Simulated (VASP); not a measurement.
Set up this calculation in VASP 6.6.1, as the native input.

| Quantity | Value |
| --- | --- |
| Task | single point |
| Functional | PBE |
| Potentials or basis | VASP PAW PBE potentials, release 64 (Mg, Li_sv) |
| Cutoff | 520 eV |
| k mesh | 3 × 3 × 1 |
| Occupations | gaussian, width 0.15 eV |
| Spin | no spin polarisation |
| Dipole correction | no |
| Further INCAR settings | ALGO = Normal; EDIFF = 1e-07; NBANDS = 26 |

The structure of LiMg12 lies in POSCAR:

```
LiMg12
1.0
    6.4200000000      0.0000000000      0.0000000000
    3.2100000000      5.5598830000      0.0000000000
    0.0000000000      0.0000000000     18.2130400000
Mg Li
12 1
Direct
    0.0000000000      0.0000000000      0.0549057159
    0.5000000000      0.0000000000      0.0549057159
   -0.0000000450      0.5000000899      0.0549057159
    0.4999999550      0.5000000899      0.0549057159
   -0.1680384672      0.3319884609      0.1940033624
    0.3334828169      0.3272480734      0.1947344320
   -0.1681063805      0.8339411099      0.1964175118
    0.3301282847      0.8340979477      0.1959805173
   -0.0048873583      0.0031712898      0.3434748400
    0.5006861348     -0.0084953227      0.3394668875
    0.0054876648      0.4945994367      0.3315073705
    0.4918344935      0.4942328822      0.3301742049
    0.7044621649      0.5693211530      0.4576472132
```

The input as run:

INCAR

```
PREC = Accurate
ENCUT = 520
EDIFF = 1E-7
ISMEAR = 0
SIGMA = 0.15
LREAL = False
LASPH = True
NELM = 80
ALGO = Normal
ISIF = 2
LWAVE = False
LCHARG = False
GGA = PE
NBANDS = 26
```

KPOINTS

```
Automatic mesh
0
Gamma
  3 3 1
```

Potentials or basis: VASP PAW PBE potentials, release 64 (Mg, Li_sv).

The run is started by

```console
$ cat potpaw_PBE.64/Mg/POTCAR potpaw_PBE.64/Li_sv/POTCAR > POTCAR
$ mpirun -np 1 vasp_std > vasp.out
```

It gave:

The largest force is 0.028 eV/Å and the band gap on the k mesh is zero (an odd number of electrons rules out a gap without spin polarisation).

Caveat: the k points lie up to 0.38 Å⁻¹ apart, too coarse for converged energies and pressures of a metal; there is no dipole correction, which matters where the two faces differ.

It took 6.6 min on 1 thread of Intel Xeon 8259CL, on a shared host, peak memory 0.68 GiB.
